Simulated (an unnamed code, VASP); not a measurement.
# Two plane-wave programs on AlFe

```xyz
2
Lattice="2.5926 0.0000 0.0000 0.0000 2.5926 0.0000 0.0000 0.0000 3.6660" Properties=species:S:1:pos:R:3 pbc="T T T"
Al    0.0000    0.0000    0.0000
Fe    1.2963    1.2963    1.8330
```

Alike in both runs: task single point; functional PBE; k mesh 18 × 18 × 18; occupations gaussian, width 0.15 eV; collinear spin.

|  | VASP | unnamed code |
| --- | --- | --- |
| version | VASP 6.6.1 | unnamed code |
| potentials or method | VASP PAW PBE potentials, release 64 (Al, Fe) | scalar-relativistic, plane waves, PAW |
| plane-wave cutoff (eV) | 520 | 420 |
| valence electrons in the cell | 11 | 19 |

|  | VASP | unnamed code | unnamed code less VASP |
| --- | --- | --- | --- |
| gap on the k mesh at the Fermi level (eV) | none | none | - |
| pressure (GPa) | 3.7 | 3.7 | +0.04 |
| traceless stress, the component that is largest in VASP (GPa) | -3.59 | -3.37 | +0.214 |
| net moment per atom (μB) | 0.84 | 0.84 | +0.002 |
| size of the moment on the site where the two differ most (μB) | 0.04 | 0.06 | +0.020 |

Site moments also hang on the region over which each program counts them. A gap of «none» marks a metal or a gap that the smearing closes. With one functional, cell and mesh, what is left measures potentials, basis and numerics. VASP's potentials hold 11 valence electrons a cell and the unnamed code's 19, so a difference there can come from the potentials and not from the codes.
